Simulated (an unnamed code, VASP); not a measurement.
**CO2: VASP beside the unnamed code**

The input INCAR:

```
PREC     = Accurate       # precision mode
ENCUT    = 520            # plane-wave cutoff, eV
EDIFF    = 1E-6           # SCF threshold, eV
ISMEAR   = 0              # smearing method
SIGMA    = 0.01           # smearing width, eV
LREAL    = False          # projectors in reciprocal space
LASPH    = True           # aspherical terms in the spheres
NELM     = 100            # most SCF steps
ALGO     = Normal         # electronic algorithm
ISIF     = 2              # what is computed and relaxed
LWAVE    = False          # write WAVECAR
LCHARG   = False          # write CHGCAR
GGA      = PE             # functional
NBANDS   = 25             # bands
```

The input KPOINTS:

```
Automatic mesh
0
Gamma
  8 8 8
```

The input POSCAR:

```
CO2
1.0
   -2.0017154176      2.0017154176      3.0217660829
    2.0017154176     -2.0017154176      3.0217660829
    2.0017154176      2.0017154176     -3.0217660829
C O
2 4
Direct
    0.0000000000      0.0000000000      0.0000000000
    0.7500000000      0.2500000000      0.5000000000
    0.3750000000      0.2893442463      0.4143442463
    0.7106557537      0.1250000000      0.0856557537
    0.8750000000      0.9606557537      0.5856557537
    0.0393442463      0.6250000000      0.9143442463
```

Input for the unnamed code:

```yaml
crystal:
  lattice:
    - [-2.0017154176, 2.0017154176, 3.0217660829]
    - [2.0017154176, -2.0017154176, 3.0217660829]
    - [2.0017154176, 2.0017154176, -3.0217660829]
  atoms:
    - { symbol: C, position: [0.0, 0.0, 0.0] }
    - { symbol: C, position: [0.75, 0.25, 0.5] }
    - { symbol: O, position: [0.375, 0.2893442463, 0.4143442463] }
    - { symbol: O, position: [0.7106557537, 0.125, 0.0856557537] }
    - { symbol: O, position: [0.875, 0.9606557537, 0.5856557537] }
    - { symbol: O, position: [0.0393442463, 0.625, 0.9143442463] }
kpoints:
  mp_grid: { grid: [8, 8, 8] }
hamiltonian:
  xc: pbe
scf:
  occupations: { method: fixed }
  n_extra_bands: 5
output:
  forces: true
  stress: true
  eigenvalues: true
```

Alike in both runs: task single point; functional PBE; k mesh 8 × 8 × 8; no spin polarisation.

```csv
,VASP,unnamed code
version,VASP 6.6.1,unnamed code
potentials or method,"VASP PAW PBE potentials, release 64 (C, O)","plane waves, PAW"
plane-wave cutoff (eV),520,420
occupations,"gaussian, width 0.01 eV",fixed
valence electrons in the cell,32,32
```

|  | VASP | unnamed code | unnamed code less VASP |
| --- | --- | --- | --- |
| gap on the k mesh at the Fermi level (eV) | 7.51 | 7.57 | +0.055 |
| pressure (GPa) | -5.9 | -7.2 | -1.30 |
| traceless stress, the component that is largest in VASP (GPa) | 0.17 | 0.33 | +0.164 |
| rms of the force components (eV/Å) | 0.146 | 0.182 | +0.0359 |

Atom by atom the forces differ by 0.036 eV/Å (rms over components).

How long it took:

|  | VASP | unnamed code |
| --- | --- | --- |
| wall time | not given | 1.2 s |
| run on | 1 core | 2 threads |
| processor | Intel Xeon 6975P-C (Granite Rapids) | Intel Xeon 6975P-C (Granite Rapids) |
| launch command | `mpirun -np 1 vasp_std > vasp.out` | `dft run input.yaml --threads 2 --pin off --max-ram 3686MiB --backend cpu --events-out ev --progress --plain --runs-dir out` |

Each run was timed once on a host shared with other jobs, which can slow it. A run may also have computed things that aren't shown. The unnamed code was a development build.
